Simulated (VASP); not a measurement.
# Pd: relaxation of the atoms with PBE

Crystal: Pd.

```
Pd
1.0
     0.00000    1.97004    1.97004
     1.97004    0.00000    1.97004
     1.97004    1.97004    0.00000
Pd
1
Direct
  0.00000 0.00000 0.00000
```

| Property | Result |
| --- | --- |
| Program | VASP 6.6.1 |
| Task | relaxation of the atoms |
| Functional | PBE |
| Potentials or basis | VASP PAW PBE potentials, release 64 (Pd) |
| Cutoff | 450 eV |
| k mesh | 15 × 15 × 15 |
| Occupations | fermi-dirac, width 0.1 eV |
| Spin | no spin polarisation |
| Dipole correction | no |
| Further INCAR settings | ALGO = Normal; EDIFF = 1e-07; IBRION = 2; EDIFFG = -0.03; NSW = 80 |

| Item | Value |
| --- | --- |
| Pressure after relaxing | 0.3 GPa |
| Band gap on the k mesh | zero (bands 5 and 6 overlap by 1.46 eV) |

Final structure:
```xyz
1
Lattice="0.0000 1.9700 1.9700 1.9700 0.0000 1.9700 1.9700 1.9700 0.0000" Properties=species:S:1:pos:R:3 pbc="T T T"
Pd    0.0000    0.0000    0.0000
```

Levels at points of the mesh, in eV from the Fermi level:
```tsv
k point	band 2	band 3	band 4	band 5	band 6	band 7	band 8	band 9
(0.00, 0.00, 0.00)	-2.70	-2.70	-2.70	-1.18	-1.18	17.15	21.72	21.72
```

Wall time 19 s on 1 thread of Intel Xeon 8481C, with other jobs on the host, peak memory 0.13 GiB.
